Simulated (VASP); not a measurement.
PtSe2: electric field gradients with PBE+D3(BJ)

Crystal: PtSe2.

```
Pt Se
1.0
     3.77215    0.00000    0.00000
    -1.88608    3.26678    0.00000
     0.00000    0.00000    4.82118
Pt Se
1 2
Direct
  0.00000 0.00000 0.00000
  0.33333 0.66667 0.26538
  0.66667 0.33333 0.73462
```

| Item | Value |
| --- | --- |
| Program | VASP 6.6.1 |
| Task | electric field gradients |
| Functional | PBE |
| Dispersion | D3(BJ) |
| Potentials or basis | VASP PAW PBE potentials, release 64 (Pt, Se) |
| Cutoff | 520 eV |
| k mesh | 10 × 10 × 8 |
| Occupations | gaussian, width 0.05 eV |
| Spin | no spin polarisation |
| Dipole correction | no |
| Further INCAR settings | ALGO = Normal; EDIFF = 1e-08; NBANDS = 18 |

| Item | Value |
| --- | --- |
| Pressure | 0.0 GPa |
| Largest force | 0.005 eV/Å |
| Band gap on the k mesh | zero (bands 11 and 12 overlap by 0.92 eV) |
| Largest electric field gradient by atom | Pt +127.5; Se -31.2 V/Å² |
| Dispersion energy per atom | -0.490 eV |

Forces in eV/Å, atoms in the order of the input:
```
Pt   0.000  0.000  0.000
Se   0.000  0.000  0.005
Se   0.000  0.000 -0.005
```

Levels at points of the mesh, in eV from the Fermi level:
| k point | band 8 | band 9 | band 10 | band 11 | band 12 | band 13 | band 14 | band 15 |
| --- | --- | --- | --- | --- | --- | --- | --- | --- |
| (0.00, 0.00, 0.00) | -2.46 | -1.00 | -1.00 | 0.79 | 1.08 | 1.08 | 3.37 | 4.11 |
| (0.50, 0.00, 0.00) | -3.69 | -3.31 | -3.25 | -2.91 | 0.51 | 2.51 | 5.03 | 6.13 |
| (0.00, 0.00, 0.50) | -2.89 | -1.71 | -1.71 | -1.70 | 2.33 | 2.33 | 5.00 | 6.53 |
| (0.50, 0.00, 0.50) | -3.33 | -3.07 | -2.58 | -1.09 | 0.62 | 1.47 | 4.93 | 4.93 |

Electric field gradients, principal values (V/Å²):
| atom | least | middle | greatest (by size) |
| --- | --- | --- | --- |
| 1 Pt | -63.746 | -63.746 | 127.492 |
| 2 Se | 15.591 | 15.592 | -31.182 |
| 3 Se | 15.591 | 15.592 | -31.182 |

Run time: 38 s on 1 thread of Intel(R) Xeon(R) 6975P-C (Granite Rapids) (shared host), peak memory 0.25 GiB.

Caveat: without QUAD_EFG the Cq values of the log hold for a quadrupole moment of 1 mb, not for the nuclei; spin-orbit coupling is left out, which moves the levels of the heavy elements.
